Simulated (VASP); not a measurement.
# TlRu (P6/mmm) in VASP: single point with PBE0

Aim: the single point of TlRu with PBE0.

All numbers are computed with VASP 6.6.1; they aren't measurements. Logs are shortened: lines on timing, memory, paths and dates and some standing lists are left out, and cuts for length are marked.

### Step 1. The cell of the first run

It takes space group P6/mmm (No. 191, hexagonal). Conventional cell: a = 3.059 Å, b = 3.059 Å, c = 6.145 Å, α = 90.00°, β = 90.00°, γ = 120.00°. Within 4.0 Å of Tl (site symmetry 6/mmm) lie 6 Tl at 3.06 Å and 2 Ru at 3.07 Å. Ru (site symmetry 6/mmm) has 6 Ru at 3.06 Å and 2 Tl at 3.07 Å within 4.0 Å.

### Step 2. Single point, PBE0

Contents of POSCAR:

```
TlRu
1.0
    3.0590995300      0.0000000000      0.0000000000
   -1.5295497700      2.6492579100      0.0000000000
    0.0000000000      0.0000000000      6.1453265000
Tl Ru
1 1
Direct
    0.0000000000      0.0000000000      0.5000000000
    0.0000000000      0.0000000000      0.0000000000
```

Contents of INCAR.step1:

```
SYSTEM = TlRu
PREC = Accurate
ENCUT = 420
EDIFF = 1E-5
ISMEAR = -1
SIGMA = 0.1
LREAL = .FALSE.
LASPH = .TRUE.
NELM = 120
ALGO = Normal
ISIF = 2
LWAVE = .TRUE.
LCHARG = .FALSE.
NBANDS = 22
GGA = PE
GGA_COMPAT = .FALSE.
```

Contents of INCAR.step2:

```
SYSTEM = TlRu
PREC = Accurate
ENCUT = 420
EDIFF = 1E-6
ISMEAR = -1
SIGMA = 0.1
LREAL = .FALSE.
LASPH = .TRUE.
NELM = 120
ALGO = Normal
ISIF = 2
LWAVE = .FALSE.
LCHARG = .FALSE.
GGA = PE
LHFCALC = .TRUE.
AEXX = 0.25
PRECFOCK = Normal
NBANDS = 22
ISTART = 1
GGA_COMPAT = .FALSE.
```

Contents of KPOINTS:

```
Automatic mesh
0
G
  5 5 3
  0 0 0
```

Potentials or basis: VASP PAW PBE potentials, release 64 (Tl_d, Ru_sv).

On the command line:

```sh
cat potpaw_PBE.64/Tl_d/POTCAR potpaw_PBE.64/Ru_sv/POTCAR > POTCAR
cp INCAR.step1 INCAR
mpirun -np 1 vasp_std > vasp.out
cp INCAR.step2 INCAR
mpirun -np 1 vasp_std > vasp.out
```

OUTCAR:

```text
SYSTEM = TlRu
   PREC = Accurate
   ENCUT = 420
   EDIFF = 1E-6
   ISMEAR = -1
   LREAL = .FALSE.
   LASPH = .TRUE.
   NELM = 120
   ISIF = 2
   GGA = PE
   LHFCALC = .TRUE.
   AEXX = 0.25
   PRECFOCK = Normal
   ISTART = 1

 ion  position               nearest neighbor table
   1  0.000  0.000  0.500-   2 3.07   2 3.07
   2  0.000  0.000  0.000-   1 3.07   1 3.07

  LATTYP: Found a hexagonal cell.
 ALAT       =     3.0590995300
 C/A-ratio  =     2.0088677860

  Lattice vectors:

 A1 = (   3.0590995300,   0.0000000000,   0.0000000000)
 A2 = (  -1.5295497700,   2.6492579100,   0.0000000000)
 A3 = (   0.0000000000,   0.0000000000,   6.1453265000)

Analysis of symmetry for initial positions (statically):
=====================================================================
 Subroutine PRICEL returns:
 Original cell was already a primitive cell.

 Routine SETGRP: Setting up the symmetry group for a
 hexagonal supercell.

 Subroutine GETGRP returns: Found 24 space group operations
 (whereof 24 operations were pure point group operations)
 out of a pool of 24 trial point group operations.

The static configuration has the point symmetry D_6h.

Analysis of symmetry for dynamics (positions and initial velocities):
=====================================================================
 Subroutine PRICEL returns:
 Original cell was already a primitive cell.

 Routine SETGRP: Setting up the symmetry group for a
 hexagonal supercell.

 Subroutine GETGRP returns: Found 24 space group operations
 (whereof 24 operations were pure point group operations)
 out of a pool of 24 trial point group operations.

The dynamic configuration has the point symmetry D_6h.

 Subroutine INISYM returns: Found 24 space group operations
 (whereof 24 operations are pure point group operations),
 and found     1 'primitive' translations

----------------------------------------------------------------------------------------

                                     Primitive cell

  volume of cell :      49.8038

  direct lattice vectors                    reciprocal lattice vectors
     3.059099530  0.000000000  0.000000000     0.326893581  0.188732097  0.000000000
    -1.529549770  2.649257910  0.000000000     0.000000000  0.377464193  0.000000000
     0.000000000  0.000000000  6.145326500     0.000000000  0.000000000  0.162725284

  length of vectors
     3.059099530  3.059099536  6.145326500     0.377464194  0.377464193  0.162725284

  position of ions in fractional coordinates (direct lattice)
     0.000000000  0.000000000  0.500000000
     0.000000000  0.000000000  0.000000000

  ion indices of the primitive-cell ions
   primitive index   ion index
                 1           1
                 2           2

----------------------------------------------------------------------------------------

 KPOINTS: Automatic mesh

Automatic generation of k-mesh.
 Grid dimensions read from file:
 generate k-points for:    5    5    3

 Generating k-lattice:

  Cartesian coordinates                     Fractional coordinates (reciprocal lattice)
     0.065378716  0.037746419  0.000000000     0.200000000  0.000000000  0.000000000
     0.000000000  0.075492839  0.000000000     0.000000000  0.200000000  0.000000000
     0.000000000  0.000000000  0.054241761     0.000000000  0.000000000  0.333333333

  Length of vectors
     0.075492839  0.075492839  0.054241761

  Shift w.r.t. Gamma in fractional coordinates (k-lattice)
     0.000000000  0.000000000  0.000000000

 Subroutine IBZKPT returns following result:
 ===========================================

 Found     10 irreducible k-points:

 Following reciprocal coordinates:
            Coordinates               Weight
  0.000000  0.000000  0.000000      1.000000
  0.200000 -0.000000  0.000000      6.000000
  0.400000  0.000000  0.000000      6.000000
  0.200000  0.200000  0.000000      6.000000
  0.400000  0.200000  0.000000      6.000000
  0.000000  0.000000  0.333333      2.000000
  0.200000 -0.000000  0.333333     12.000000
  0.400000  0.000000  0.333333     12.000000
  0.200000  0.200000  0.333333     12.000000
  0.400000  0.200000  0.333333     12.000000
   k-points           NKPTS =     10   k-points in BZ     NKDIM =     75   number of bands    NBANDS=     22
   number of dos      NEDOS =    301   number of ions     NIONS =      2
   total plane-waves  NPLWV =  16800
   dimension x,y,z NGX =    20 NGY =   20 NGZ =   42
   dimension x,y,z NGXF=    40 NGYF=   40 NGZF=   84
   ions per type =               1   1
   NGX,Y,Z   is equivalent  to a cutoff of  10.87, 10.87, 11.36 a.u.
   NGXF,Y,Z  is equivalent  to a cutoff of  21.74, 21.74, 22.72 a.u.
 SYSTEM =  TlRu
   PREC   = accura    normal or accurate (medium, high low for compatibility)
   ISTART =      1    job   : 0-new  1-cont  2-samecut
   ICHARG =      0    charge: 1-file 2-atom 10-const
   ISPIN  =      1    spin polarized calculation?
   LNONCOLLINEAR =      F non collinear calculations
   LSORBIT =      F    spin-orbit coupling
   LASPH  =      T    aspherical Exc in radial PAW
   ENCUT  =  420.0 eV  30.87 Ry    5.56 a.u.   5.11  5.11 10.27*2*pi/ulx,y,z
   NELM   =    120;   NELMIN=  2; NELMDL=  0     # of ELM steps
   EDIFF  = 0.1E-05   stopping-criterion for ELM
   LREAL  =      F    real-space projection
   EDIFFG = 0.1E-04   stopping-criterion for IOM
   NSW    =      0    number of steps for IOM
   IBRION =     -1    ionic relax: 0-MD 1-quasi-New 2-CG
   NFREE  =      0    steps in history (QN), initial steepest desc. (CG)
   ISIF   =      2    stress and relaxation
   ISYM   =      3    0-nonsym 1-usesym 2-fastsym
   POTIM  = 0.5000    time-step for ionic-motion
   TEBEG  =    0.0;   TEEND  =   0.0 temperature during run
   PSTRESS=    0.0 pullay stress
   NELECT =      29.0000    total number of electrons
   NUPDOWN=      -1.0000    fix difference up-down
   EMIN   =  10.00;   EMAX   =-10.00  energy-range for DOS
   EFERMI =   0.00;   METHOD = LEGACY
   ISMEAR =    -1;   SIGMA  =   0.10  broadening in eV -4-tet -1-fermi 0-gaus
   EFERMI_NEDOS =   21; number of points for ismear=-14 and -15
   IALGO  =     38    algorithm
   IMIX   =      1    mixing-type and parameters
     AMIX     =   0.40;   BMIX     =  1.00
     AMIX_MAG =   1.60;   BMIX_MAG =  1.00
  volume/ion in A,a.u.               =      24.90       168.05
  Fermi-wavevector in a.u.,A,eV,Ry     =   1.367057  2.583363 25.427170  1.868844
  Thomas-Fermi vector in A             =   2.493143
   LORBIT       =      0    0 simple, 1 ext, 2 COOP (PROOUT), +10 PAW based schemes
   GGA     = PE    functional components
   LHFCALC =     T    Hartree Fock is set to
   PRECFOCK=normal    Normal, Fast or Accurate (Low or Medium for compatibility)
   ENCUT4O =  -1.0   cutoff for four orbital integrals eV
   NKREDX  =     1    reduce k-point grid by
   NKREDY  =     1    reduce k-point grid by
   NKREDZ  =     1    reduce k-point grid by
   AEXX    =    0.2500 exact exchange contribution
   HFSCREEN=    0.0000 screening length (either q_TF or 0.3 A-1)
   HFSCREENC=   0.0000 screening length for correlation (either q_TF or 0.3 A-1)
   ENCUTFOCK=  -1.0 apply spherical cutoff to Coloumb kernel
   IVDW    =     0    specifies the selected vdW correction
   LEPSILON=     F    determine dielectric tensor
   LRPA    =     F    only Hartree local field effects (RPA)
 non-spin polarized calculation
  energy-cutoff  :      420.00
  volume of cell :       49.80
 maximum number of plane-waves:       989
  NGX = 16; NGY = 16; NGZ = 32

 number of electron      28.9999997 magnetization

 Free energy of the ion-electron system (eV)
  ---------------------------------------------------
  ext. energy  EPLUGINS =         0.00000000
  ---------------------------------------------------
  free energy    TOTEN  =       -11.52239190 eV

  energy without entropy =      -11.50514817  energy(sigma->0) =      -11.51377003

 E-fermi :   6.8330     XC(G=0):  -8.4673

 val. band max:        6.0528131768   @ k =   0.4000   0.0000   0.0000
 cond. band min:       7.1028250771   @ k =   0.4000   0.2000   0.3333
 fundamental gap:      1.0500119003
 Fermi energy:         6.8330289320

 k-point     1 :       0.0000    0.0000    0.0000
  band No.  band energies     occupation
      1     -69.9052      2.00000
      2     -38.4256      2.00000
      3     -38.3742      2.00000
      4     -38.3742      2.00000
      5      -7.7697      2.00000
      6      -7.3544      2.00000
[... 14 lines left out ...]
     21      21.5803      0.00000
     22      22.5754      0.00000

 k-point     2 :       0.2000   -0.0000    0.0000
  band No.  band energies     occupation
      1     -69.8952      2.00000
      2     -38.4749      2.00000
      3     -38.4114      2.00000
      4     -38.4005      2.00000
      5      -7.6440      2.00000
      6      -7.2155      2.00000
[... 14 lines left out ...]
     21      20.7519      0.00000
     22      21.1959      0.00000

 k-point     3 :       0.4000    0.0000    0.0000
  band No.  band energies     occupation
      1     -69.8791      2.00000
      2     -38.6362      2.00000
      3     -38.4444      2.00000
      4     -38.3942      2.00000
      5      -7.9408      2.00000
      6      -7.2073      2.00000
[... 14 lines left out ...]
     21      16.9236      0.00000
     22      20.8838      0.00000

 k-point     4 :       0.2000    0.2000    0.0000
  band No.  band energies     occupation
      1     -69.8821      2.00000
      2     -38.5808      2.00000
      3     -38.4602      2.00000
      4     -38.3965      2.00000
      5      -7.5117      2.00000
      6      -7.1531      2.00000
[... 14 lines left out ...]
     21      19.3212      0.00000
     22      19.5360      0.00000

 k-point     5 :       0.4000    0.2000    0.0000
  band No.  band energies     occupation
      1     -69.8741      2.00000
      2     -38.6297      2.00000
      3     -38.5110      2.00000
      4     -38.3891      2.00000
      5      -7.5600      2.00000
      6      -7.1779      2.00000
[... 14 lines left out ...]
     21      16.3422      0.00000
     22      18.5641      0.00000

 k-point     6 :       0.0000    0.0000    0.3333
  band No.  band energies     occupation
      1     -69.9052      2.00000
      2     -38.4245      2.00000
      3     -38.3740      2.00000
      4     -38.3740      2.00000
      5      -7.7644      2.00000
      6      -7.3543      2.00000
[... 14 lines left out ...]
     21      22.0264      0.00000
     22      23.3663      0.00000

 k-point     7 :       0.2000   -0.0000    0.3333
  band No.  band energies     occupation
      1     -69.8952      2.00000
      2     -38.4742      2.00000
      3     -38.4097      2.00000
      4     -38.4002      2.00000
      5      -7.6417      2.00000
      6      -7.2039      2.00000
[... 14 lines left out ...]
     21      20.2635      0.00000
     22      20.8092      0.00000

 k-point     8 :       0.4000    0.0000    0.3333
  band No.  band energies     occupation
      1     -69.8790      2.00000
      2     -38.6362      2.00000
      3     -38.4442      2.00000
      4     -38.3923      2.00000
      5      -7.9402      2.00000
      6      -7.2030      2.00000
[... 14 lines left out ...]
     21      17.9910      0.00000
     22      19.4896      0.00000

 k-point     9 :       0.2000    0.2000    0.3333
  band No.  band energies     occupation
      1     -69.8822      2.00000
      2     -38.5808      2.00000
      3     -38.4600      2.00000
      4     -38.3946      2.00000
      5      -7.5115      2.00000
      6      -7.1430      2.00000
[... 14 lines left out ...]
     21      17.6777      0.00000
     22      18.0977      0.00000

 k-point    10 :       0.4000    0.2000    0.3333
  band No.  band energies     occupation
      1     -69.8741      2.00000
      2     -38.6298      2.00000
      3     -38.5111      2.00000
      4     -38.3868      2.00000
      5      -7.5593      2.00000
      6      -7.1734      2.00000
[... 14 lines left out ...]
     21      16.9244      0.00000
     22      17.8904      0.00000

------------------------ aborting loop because EDIFF is reached ----------------------------------------

  FORCE on cell =-STRESS in cart. coord.  units (eV):
  Direction    XX          YY          ZZ          XY          YZ          ZX
  --------------------------------------------------------------------------------------
  -------------------------------------------------------------------------------------
  Total       -3.8674909     -3.8674910     -7.0469405      0.0000000      0.0000000     -0.0000000
  in kB     -124.4162418   -124.4162423   -226.6983603      0.0000002      0.0000000     -0.0000000
  external PRESSURE =    -158.5102815 kB  Pullay stress =       0.0000000 kB

 VOLUME and BASIS-vectors are now :
 -----------------------------------------------------------------------------
  energy-cutoff  :      420.00
  volume of cell :       49.80
      direct lattice vectors                 reciprocal lattice vectors
     3.059099530  0.000000000  0.000000000     0.326893581  0.188732097  0.000000000
    -1.529549770  2.649257910  0.000000000     0.000000000  0.377464193  0.000000000
     0.000000000  0.000000000  6.145326500     0.000000000  0.000000000  0.162725284

 POSITION                                       TOTAL-FORCE (eV/Angst)
 -----------------------------------------------------------------------------------
      0.00000      0.00000      3.07266         0.000000      0.000000      0.000000
      0.00000      0.00000      0.00000        -0.000000      0.000000      0.000000
 -----------------------------------------------------------------------------------
    total drift:                                0.000000     -0.000000     -0.000000

  FREE ENERGIE OF THE ION-ELECTRON SYSTEM (eV)
  ---------------------------------------------------
  free  energy   TOTEN  =       -11.5223918992 eV

  energy  without entropy=      -11.5051481708  energy(sigma->0) =      -11.51377003
```

Run time: 20 min. Hardware: 1 thread of Intel Xeon Platinum 8375C at 2.90GHz (Ice Lake), shared host; peak memory 0.15 GiB.

What came out:

```
Free energy            : -11.5224 eV
Pressure               : -15.9 GPa
Band gap on the k mesh : zero (an odd number of electrons rules out a gap without spin polarisation)
```

Stress tensor (GPa, compression positive):
```
-12.44   0.00   0.00
  0.00 -12.44   0.00
  0.00   0.00 -22.67
```

Levels at points of the mesh, in eV from the Fermi level:
```
           k point  band 12  band 13  band 14  band 15  band 16  band 17
(0.00, 0.00, 0.00)    -2.77    -1.76    -1.76     0.63     0.71     0.71
```

Caveat: the k points lie up to 0.47 Å⁻¹ apart, too coarse for converged energies and pressures of a metal; the PAW data sets were made with another functional, which shifts forces and pressure a little; spin-orbit coupling is left out, which moves the levels of the heavy elements.

The gap in the log of VASP goes by the Fermi energy; the results here count the filled bands.